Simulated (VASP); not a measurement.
# MgCd4S3 (Cmmm) in VASP: relaxation of cell and atoms with PBE

Aim: the relaxation of cell and atoms of MgCd4S3 with PBE.

Program: VASP 6.6.1. These are calculated values, not measurements. Logs are shortened: lines on timing, memory, paths and dates and some standing lists are left out, and cuts for length are marked.

### 1 The cell of the first run

It takes space group Cmmm (No. 65, orthorhombic). Conventional cell: a = 8.837 Å, b = 8.978 Å, c = 5.735 Å, α = 90.00°, β = 90.00°, γ = 90.00°. Mg (site symmetry mmm) has 2 Cd at 2.42 Å and 2 S at 2.87 Å within 3.2 Å. Within 3.2 Å of Cd (site symmetry m2m) lie 1 Mg at 2.42 Å and 2 Cd at 2.92 Å. Cd (site symmetry m2m) has 3 S at 1.89 to 2.24 Å within 2.5 Å. S (site symmetry 2/m) has 2 Cd at 2.24 Å within 3.0 Å. Within 2.5 Å of S (site symmetry mmm) lie 2 Cd at 1.89 Å.

The cell was generated, and may not be a known phase.

### 2 Relaxation of cell and atoms, PBE

Input file INCAR:

```
  PREC = Accurate
  ENCUT = 600
  EDIFF = 1E-7
  ISMEAR = 0
  SIGMA = 0.2
  LREAL = F
  LASPH = T
  NELM = 120
  ALGO = Normal
  ISIF = 3
  LWAVE = F
  LCHARG = F
  GGA = PE
  IBRION = 2
  NSW = 36
  EDIFFG = -0.08
  GGA_COMPAT = F
  NELMIN = 4
```

Input file KPOINTS:

```
Automatic mesh
0
Gamma
  3 3 3
```

Input file POSCAR:

```
MgCd4S3
1.0
    4.4185275800     -4.4891758600      0.0000000000
    4.4185275800      4.4891758600      0.0000000000
    0.0000000000      0.0000000000      5.7352869600
Mg Cd S
1 4 3
Direct
    0.0000000000      0.0000000000      0.0000000000
    0.2697703800      0.7302296200      0.0000000000
    0.7302296200      0.2697703800      0.0000000000
    0.2105996900      0.7894003100      0.5000000000
    0.7894003100      0.2105996900      0.5000000000
    0.0000000000      0.5000000000      0.5000000000
    0.5000000000      0.0000000000      0.5000000000
    0.0000000000      0.0000000000      0.5000000000
```

Potentials or basis: VASP PAW PBE potentials, release 64 (Mg, Cd, S).

Run with:

```
> cat potpaw_PBE.64/Mg/POTCAR potpaw_PBE.64/Cd/POTCAR potpaw_PBE.64/S/POTCAR > POTCAR
> mpirun -np 1 vasp_std > vasp.out
```

OUTCAR:

```text
PREC = Accurate
   ENCUT = 600
   EDIFF = 1E-7
   ISMEAR = 0
   LREAL = F
   LASPH = T
   NELM = 120
   ISIF = 3
   GGA = PE
   IBRION = 2
   NSW = 36
   EDIFFG = -0.08
   NELMIN = 4

 ion  position               nearest neighbor table
   1  0.000  0.000  0.000-   2 2.42   3 2.42   8 2.87   8 2.87   4 3.43   4 3.43   5 3.43   5 3.43

   2  0.270  0.730  0.000-   1 2.42   4 2.92   4 2.92
   3  0.730  0.270  0.000-   1 2.42   5 2.92   5 2.92
   4  0.211  0.789  0.500-   8 1.89   7 2.24   6 2.24   2 2.92   2 2.92   1 3.43   1 3.43   5 3.78

   5  0.789  0.211  0.500-   8 1.89   7 2.24   6 2.24   3 2.92   3 2.92   1 3.43   1 3.43   4 3.78

   6  0.000  0.500  0.500-   4 2.24   5 2.24
   7  0.500  0.000  0.500-   4 2.24   5 2.24
   8  0.000  0.000  0.500-   4 1.89   5 1.89   1 2.87   1 2.87

  LATTYP: Found a base centered orthorhombic cell.
 ALAT       =     8.8370551600
 B/A-ratio  =     1.0159891002
 C/A-ratio  =     0.6490043183

  Lattice vectors:

 A1 = (   4.4185275800,  -4.4891758600,   0.0000000000)
 A2 = (   4.4185275800,   4.4891758600,   0.0000000000)
 A3 = (   0.0000000000,   0.0000000000,   5.7352869600)

Analysis of symmetry for initial positions (statically):
=====================================================================
 Subroutine PRICEL returns:
 Original cell was already a primitive cell.

 Routine SETGRP: Setting up the symmetry group for a
 base centered orthorhombic supercell.

 Subroutine GETGRP returns: Found  8 space group operations
 (whereof  8 operations were pure point group operations)
 out of a pool of  8 trial point group operations.

The static configuration has the point symmetry D_2h.

Analysis of symmetry for dynamics (positions and initial velocities):
=====================================================================
 Subroutine PRICEL returns:
 Original cell was already a primitive cell.

 Routine SETGRP: Setting up the symmetry group for a
 base centered orthorhombic supercell.

 Subroutine GETGRP returns: Found  8 space group operations
 (whereof  8 operations were pure point group operations)
 out of a pool of  8 trial point group operations.

The dynamic configuration has the point symmetry D_2h.

 Subroutine INISYM returns: Found  8 space group operations
 (whereof  8 operations are pure point group operations),
 and found     1 'primitive' translations

----------------------------------------------------------------------------------------

                                     Primitive cell

  volume of cell :     227.5251

  direct lattice vectors                    reciprocal lattice vectors
     4.418527580 -4.489175860  0.000000000     0.113159869 -0.111379018  0.000000000
     4.418527580  4.489175860  0.000000000     0.113159869  0.111379018  0.000000000
     0.000000000  0.000000000  5.735286960     0.000000000  0.000000000  0.174359192

  length of vectors
     6.298895608  6.298895608  5.735286960     0.158777963  0.158777963  0.174359192

  position of ions in fractional coordinates (direct lattice)
     0.000000000  0.000000000  0.000000000
     0.269770380  0.730229620  0.000000000
     0.730229620  0.269770380  0.000000000
     0.210599690  0.789400310  0.500000000
     0.789400310  0.210599690  0.500000000
     0.000000000  0.500000000  0.500000000
     0.500000000  0.000000000  0.500000000
     0.000000000  0.000000000  0.500000000

  ion indices of the primitive-cell ions
   primitive index   ion index
                 1           1
                 2           2
                 3           3
                 4           4
                 5           5
                 6           6
                 7           7
                 8           8

----------------------------------------------------------------------------------------

 KPOINTS: Automatic mesh

Automatic generation of k-mesh.
 Grid dimensions read from file:
 generate k-points for:    3    3    3

 Generating k-lattice:

  Cartesian coordinates                     Fractional coordinates (reciprocal lattice)
     0.037719956 -0.037126339  0.000000000     0.333333333  0.000000000  0.000000000
     0.037719956  0.037126339  0.000000000     0.000000000  0.333333333  0.000000000
     0.000000000  0.000000000  0.058119731     0.000000000  0.000000000  0.333333333

  Length of vectors
     0.052925988  0.052925988  0.058119731

  Shift w.r.t. Gamma in fractional coordinates (k-lattice)
     0.000000000  0.000000000  0.000000000

 Subroutine IBZKPT returns following result:
 ===========================================

 Found      8 irreducible k-points:

 Following reciprocal coordinates:
            Coordinates               Weight
  0.000000  0.000000  0.000000      1.000000
  0.333333  0.000000  0.000000      4.000000
  0.333333  0.333333  0.000000      2.000000
 -0.333333  0.333333  0.000000      2.000000
  0.000000  0.000000  0.333333      2.000000
  0.333333  0.000000  0.333333      8.000000
  0.333333  0.333333  0.333333      4.000000
 -0.333333  0.333333  0.333333      4.000000
   k-points           NKPTS =      8   k-points in BZ     NKDIM =      8   number of bands    NBANDS=     40
   number of dos      NEDOS =    301   number of ions     NIONS =      8
   total plane-waves  NPLWV = 120000
   dimension x,y,z NGX =    50 NGY =   50 NGZ =   48
   dimension x,y,z NGXF=   100 NGYF=  100 NGZF=   96
   ions per type =               1   4   3
   NGX,Y,Z   is equivalent  to a cutoff of  13.20, 13.20, 13.91 a.u.
   NGXF,Y,Z  is equivalent  to a cutoff of  26.39, 26.39, 27.83 a.u.
 SYSTEM =  unknown system
   PREC   = accura    normal or accurate (medium, high low for compatibility)
   ISTART =      0    job   : 0-new  1-cont  2-samecut
   ICHARG =      2    charge: 1-file 2-atom 10-const
   ISPIN  =      1    spin polarized calculation?
   LNONCOLLINEAR =      F non collinear calculations
   LSORBIT =      F    spin-orbit coupling
   LASPH  =      T    aspherical Exc in radial PAW
   ENCUT  =  600.0 eV  44.10 Ry    6.64 a.u.  12.58 12.58 11.45*2*pi/ulx,y,z
   NELM   =    120;   NELMIN=  4; NELMDL= -5     # of ELM steps
   EDIFF  = 0.1E-06   stopping-criterion for ELM
   LREAL  =      F    real-space projection
   EDIFFG = -.8E-01   stopping-criterion for IOM
   NSW    =     36    number of steps for IOM
   IBRION =      2    ionic relax: 0-MD 1-quasi-New 2-CG
   NFREE  =      1    steps in history (QN), initial steepest desc. (CG)
   ISIF   =      3    stress and relaxation
   ISYM   =      2    0-nonsym 1-usesym 2-fastsym
   POTIM  = 0.5000    time-step for ionic-motion
   TEBEG  =    0.0;   TEEND  =   0.0 temperature during run
   PSTRESS=    0.0 pullay stress
   NELECT =      68.0000    total number of electrons
   NUPDOWN=      -1.0000    fix difference up-down
   EMIN   =  10.00;   EMAX   =-10.00  energy-range for DOS
   EFERMI =   0.00;   METHOD = LEGACY
   ISMEAR =     0;   SIGMA  =   0.20  broadening in eV -4-tet -1-fermi 0-gaus
   EFERMI_NEDOS =   21; number of points for ismear=-14 and -15
   IALGO  =     38    algorithm
   IMIX   =      4    mixing-type and parameters
     AMIX     =   0.40;   BMIX     =  1.00
     AMIX_MAG =   1.60;   BMIX_MAG =  1.00
  volume/ion in A,a.u.               =      28.44       191.93
  Fermi-wavevector in a.u.,A,eV,Ry     =   1.094548  2.068395 16.300251  1.198035
  Thomas-Fermi vector in A             =   2.230854
   LORBIT       =      0    0 simple, 1 ext, 2 COOP (PROOUT), +10 PAW based schemes
   GGA     = PE    functional components
   LHFCALC =     F    Hartree Fock is set to
   AEXX    =    0.0000 exact exchange contribution
   IVDW    =     0    specifies the selected vdW correction
   LEPSILON=     F    determine dielectric tensor
   LRPA    =     F    only Hartree local field effects (RPA)
 conjugate gradient relaxation of ions
 non-spin polarized calculation
 Gauss-broadening in eV      SIGMA  =   0.20
  energy-cutoff  :      600.00
  volume of cell :      227.53
 maximum number of plane-waves:      7611
 NGX is ok and might be reduce to    50

--------------------------------------- Ionic step        1  -------------------------------------------

 number of electron      67.9999982 magnetization

 Free energy of the ion-electron system (eV)
  ---------------------------------------------------
  ext. energy  EPLUGINS =         0.00000000
  ---------------------------------------------------
  free energy    TOTEN  =        -6.18342475 eV

  energy without entropy =       -6.10386399  energy(sigma->0) =       -6.14364437

------------------------ aborting loop because EDIFF is reached ----------------------------------------

  FORCE on cell =-STRESS in cart. coord.  units (eV):
  Direction    XX          YY          ZZ          XY          YZ          ZX
  --------------------------------------------------------------------------------------
  -------------------------------------------------------------------------------------
  Total       25.6771807     72.5468666      5.1847130     -0.0000000      0.0000000      0.0000000
  in kB      180.8125547    510.8576543     36.5095065     -0.0000000      0.0000000      0.0000000
  external PRESSURE =     242.7265718 kB  Pullay stress =       0.0000000 kB
[... 107 lines left out ...]
  FREE ENERGIE OF THE ION-ELECTRON SYSTEM (eV)
  ---------------------------------------------------
  free  energy   TOTEN  =       -14.7546888800 eV

  energy  without entropy=      -14.6501627876  energy(sigma->0) =      -14.70242583

 E-fermi :   0.0047     XC(G=0):  -7.0970

 val. band max:       -0.0113167138   @ k =   0.3333   0.3333   0.0000
 cond. band min:       0.0820784148   @ k =   0.3333   0.0000   0.0000
 fundamental gap:      0.0933951286
 Fermi energy:         0.0046705781

 k-point     1 :       0.0000    0.0000    0.0000
  band No.  band energies     occupation
      1     -13.0449      2.00000
      2     -12.4717      2.00000
      3     -11.9952      2.00000
      4      -9.2648      2.00000
      5      -8.9245      2.00000
      6      -8.8940      2.00000
[... 333 lines left out ...]
     39       3.1676      0.00000
     40       3.8145      0.00000

[... ionic steps 4 to 22 ...]

--------------------------------------- Ionic step       23  -------------------------------------------

 number of electron      67.9999955 magnetization

------------------------ aborting loop because EDIFF is reached ----------------------------------------

  FORCE on cell =-STRESS in cart. coord.  units (eV):
  Direction    XX          YY          ZZ          XY          YZ          ZX
  --------------------------------------------------------------------------------------
  -------------------------------------------------------------------------------------
  Total       -0.1276811     -0.4403795      0.2473523      0.0000000      0.0000000      0.0000000
  in kB       -0.6466272     -2.2302548      1.2526895      0.0000000      0.0000000      0.0000000
  external PRESSURE =      -0.5413975 kB  Pullay stress =       0.0000000 kB
[... 69 lines left out ...]
  energy  without entropy=      -16.1935990167  energy(sigma->0) =      -16.21639504

--------------------------------------- Ionic step       25  -------------------------------------------

 number of electron      67.9999938 magnetization

 Free energy of the ion-electron system (eV)
  ---------------------------------------------------
  ext. energy  EPLUGINS =         0.00000000
  ---------------------------------------------------
  free energy    TOTEN  =       -16.24123918 eV

  energy without entropy =      -16.19495131  energy(sigma->0) =      -16.21809525

 E-fermi :  -0.0663     XC(G=0):  -6.8791

 val. band max:       -0.1492948347   @ k =  -0.3333   0.3333   0.0000
 cond. band min:       0.0275312433   @ k =   0.3333   0.0000   0.0000
 fundamental gap:      0.1768260780
 Fermi energy:        -0.0662968846

 k-point     1 :       0.0000    0.0000    0.0000
  band No.  band energies     occupation
      1     -13.3007      2.00000
      2     -12.2053      2.00000
      3     -11.8576      2.00000
      4      -9.1677      2.00000
      5      -9.0933      2.00000
      6      -9.0714      2.00000
[... 368 lines left out ...]
  FREE ENERGIE OF THE ION-ELECTRON SYSTEM (eV)
  ---------------------------------------------------
  free  energy   TOTEN  =       -16.2412391798 eV

  energy  without entropy=      -16.1949513117  energy(sigma->0) =      -16.21809525

 reached required accuracy - stopping structural energy minimisation
```

It took 28 min on 1 thread of Oxide Virtual Turin-like, shared host; peak memory 0.37 GiB.

What came out:

| Property | Result |
| --- | --- |
| Free energy | -16.2412 eV |
| Relaxed volume | 39.36 Å³/atom |
| Relaxed cell | a = 8.364 Å, b = 8.364 Å, c = 4.834 Å, α = 90.00°, β = 90.00°, γ = 111.36° |
| Space group after relaxing (to 0.1 Å) | Cmmm (No. 65) |
| Energy gained by relaxing | 1257.2 meV/atom |
| Ionic steps | 25 |
| Pressure after relaxing | 0.0 GPa |
| Largest force after relaxing | 0.063 eV/Å |
| Band gap on the k mesh | 0.18 eV (least direct gap 0.36 eV) |

Forces in eV/Å, atoms in the order of the input:
```
Mg   0.000  0.000  0.000
Cd   0.000  0.063  0.000
Cd   0.000 -0.063  0.000
Cd   0.000  0.024  0.000
Cd   0.000 -0.024  0.000
S    0.000  0.000  0.000
S    0.000  0.000  0.000
S    0.000  0.000  0.000
```

The path:
| step | energy change (eV) | largest force (eV/Å) | pressure (GPa) | volume (Å³) |
| --- | --- | --- | --- | --- |
| 1 | 0.0000 | 13.8196 | 24.27 | 227.53 |
| 2 | -7.2580 | 0.7708 | -3.13 | 389.52 |
| 3 | -8.5713 | 0.5722 | 0.21 | 298.88 |
| 4 | -8.5704 | 0.5949 | 0.07 | 300.42 |
| 5 | -8.8166 | 0.6128 | -0.62 | 302.35 |
| 6 | -8.8970 | 0.6117 | -0.94 | 303.66 |
| 7 | -9.0016 | 0.6084 | 0.05 | 294.13 |
| 8 | -9.0157 | 0.6179 | 0.64 | 289.38 |
| 9 | -9.1317 | 0.6412 | 0.80 | 290.41 |
| 10 | -9.3982 | 0.5924 | 1.33 | 292.95 |
| 11 | -9.4887 | 0.1306 | 2.36 | 295.50 |
| 12 | -9.5234 | 0.0783 | 2.21 | 296.87 |
| 13 | -9.6125 | 0.1063 | 1.75 | 300.96 |
| 14 | -9.7012 | 0.5943 | 0.85 | 308.97 |
| 15 | -9.7013 | 0.7209 | 0.66 | 310.75 |
| 16 | -9.7398 | 0.6399 | 0.57 | 311.35 |
| 17 | -9.8386 | 0.4225 | 0.33 | 313.12 |
| 18 | -9.9696 | 0.1946 | -0.03 | 316.56 |
| 19 | -10.0030 | 0.3750 | -0.38 | 322.98 |
| 20 | -10.0241 | 0.2208 | -0.30 | 320.57 |
| 21 | -10.0427 | 0.1759 | -0.21 | 318.92 |
| 22 | -10.0537 | 0.1122 | -0.04 | 316.20 |
| 23 | -10.0538 | 0.1156 | -0.05 | 316.36 |
| 24 | -10.0558 | 0.0911 | -0.03 | 315.95 |
| 25 | -10.0578 | 0.0630 | 0.04 | 314.90 |

Final structure:
```xyz
8
Lattice="4.7155 -6.9074 0.0000 4.7155 6.9074 0.0000 0.0000 0.0000 4.8340" Properties=species:S:1:pos:R:3 pbc="T T T"
Mg    0.0000    0.0000    0.0000
Cd    4.7155    2.7566    0.0000
Cd    4.7155   -2.7566    0.0000
Cd    4.7155    4.2704    2.4170
Cd    4.7155   -4.2704    2.4170
S     2.3577    3.4537    2.4170
S     2.3577   -3.4537    2.4170
S     0.0000    0.0000    2.4170
```

Levels at points of the mesh, in eV from the valence-band top:
```
           k point  band 31  band 32  band 33  band 34  band 35  band 36  band 37  band 38
(0.00, 0.00, 0.00)    -1.19    -1.12    -0.92    -0.26     0.50     0.63     2.05     2.50
```

Caveat: the volume moved by over 15 % at a fixed basis, so the end points are rough; the relaxation stopped at a loose force limit of 0.08 eV/Å, so its end isn't a converged minimum.
